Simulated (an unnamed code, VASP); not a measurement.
One calculation of HfSi4, two programs

File INCAR:

```
PREC = Accurate
ENCUT = 600
EDIFF = 1E-6
ISMEAR = 0
SIGMA = 0.1
LREAL = False
LASPH = True
NELM = 100
ALGO = Normal
ISIF = 3
LWAVE = False
LCHARG = False
GGA = PE
IBRION = 2
NSW = 90
EDIFFG = -0.04
```

File KPOINTS:

```
Automatic mesh
0
Gamma
  6 6 6
```

The input POSCAR:

```
HfSi4
1.0
   -2.1515183200      2.1515183200      4.0679752000
    2.1515183200     -2.1515183200      4.0679752000
    2.1515183200      2.1515183200     -4.0679752000
Hf Si
1 4
Direct
    0.0000000000      0.0000000000      0.0000000000
    0.2450000000      0.2450000000      0.0000000000
    0.7550000000      0.7550000000      0.0000000000
    0.5000000000      0.0000000000      0.5000000000
    0.0000000000      0.5000000000      0.5000000000
```

Input for the unnamed code:

```yaml
crystal:
  lattice:
    - [-2.15151832, 2.15151832, 4.0679752]
    - [2.15151832, -2.15151832, 4.0679752]
    - [2.15151832, 2.15151832, -4.0679752]
  atoms:
    - { symbol: Hf, position: [0.0, 0.0, 0.0] }
    - { symbol: Si, position: [0.245, 0.245, 0.0] }
    - { symbol: Si, position: [0.755, 0.755, 0.0] }
    - { symbol: Si, position: [0.5, 0.0, 0.5] }
    - { symbol: Si, position: [0.0, 0.5, 0.5] }
basis:
  ecutwfc: 420
kpoints:
  mp_grid: { grid: [6, 6, 6] }
hamiltonian:
  xc: pbe
scf:
  occupations: { method: gaussian, width: 0.1 }
  lower_state_search: "off"
output:
  forces: true
  stress: true
  eigenvalues: true
relax:
  adjacent_minimum: "off"
  f_tol: 0.04
  max_steps: 70
  cell: { stress_tol: 0.4 }
```

Change from the starting cell: species swapped into the PbF4 type (I4/mmm, No. 139).

Alike in both runs: task relaxation of cell and atoms; functional PBE; k mesh 6 × 6 × 6; occupations gaussian, width 0.1 eV; no spin polarisation.

|  | VASP | unnamed code |
| --- | --- | --- |
| version | VASP 6.6.1 | unnamed code |
| potentials or method | VASP PAW PBE potentials, release 64 (Hf_pv, Si), cutoff 600 eV | scalar-relativistic, plane waves, PAW |
| valence electrons in the cell | 26 | 42 |

```csv
,VASP,unnamed code,unnamed code less VASP
"gap on the k mesh at the Fermi level, each at its own relaxed structure (eV)",none,none,-
relaxed volume (Å³/atom),20.60,20.43,-0.168
relaxed cell length with the largest relative difference (Å),5.305,5.347,+0.0422
```

A gap of «none» marks a metal or a gap that the smearing closes. VASP's potentials hold 26 valence electrons a cell and the unnamed code's 42, so a difference there can come from the potentials and not from the codes.

Neither program's run includes spin-orbit coupling. Noted on VASP's run: the volume moved by over 15 %.

Time and hardware:

- unnamed code: 107 s of wall time on 1 thread of an Intel Xeon at 2.5 GHz (Skylake/Cascade Lake), started by `dft run input.yaml --threads 1 --pin off --max-ram 2560MiB --backend cpu --events-out ev --progress --plain --runs-dir out`.

Each run was timed once on a host shared with other jobs, which can slow it. The unnamed code's time covers its whole relaxation, of 11 steps. The unnamed code was a development build.
